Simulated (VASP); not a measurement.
## SrCd3: single point with LDA

The system is SrCd3.

```
CELL_PARAMETERS angstrom
6.42884 0.00000 0.00000
0.00000 6.42884 0.00000
0.00000 0.00000 6.42884
ATOMIC_POSITIONS crystal
Sr 0.00000 0.00000 0.00000
Cd 0.50000 0.00000 0.00000
Cd 0.00000 0.00000 0.50000
Cd 0.00000 0.50000 0.00000
```

```json
{
 "Program": "VASP 6.6.1",
 "Task": "single point",
 "Functional": "LDA",
 "Potentials or basis": "VASP PAW LDA potentials, release 64 (Sr_sv, Cd)",
 "Cutoff": "500 eV",
 "k mesh": "5 × 5 × 5",
 "Occupations": "fermi-dirac, width 0.1 eV",
 "Spin": "no spin polarisation",
 "Dipole correction": "no",
 "Further INCAR settings": "ALGO = Normal; EDIFF = 1e-06; NBANDS = 31"
}
```

```
Pressure               : 0.0 GPa
Band gap on the k mesh : zero (bands 23 and 24 overlap by 0.45 eV)
```

Levels at points of the mesh, in eV from the Fermi level:
```tsv
k point	band 20	band 21	band 22	band 23	band 24	band 25	band 26	band 27
(0.00, 0.00, 0.00)	-4.56	-2.72	-2.72	0.39	0.39	0.39	2.48	2.48
```

It took 76 s on 1 thread of Intel(R) Xeon(R) Processor (Emerald Rapids), on a shared host, peak memory 0.29 GiB.
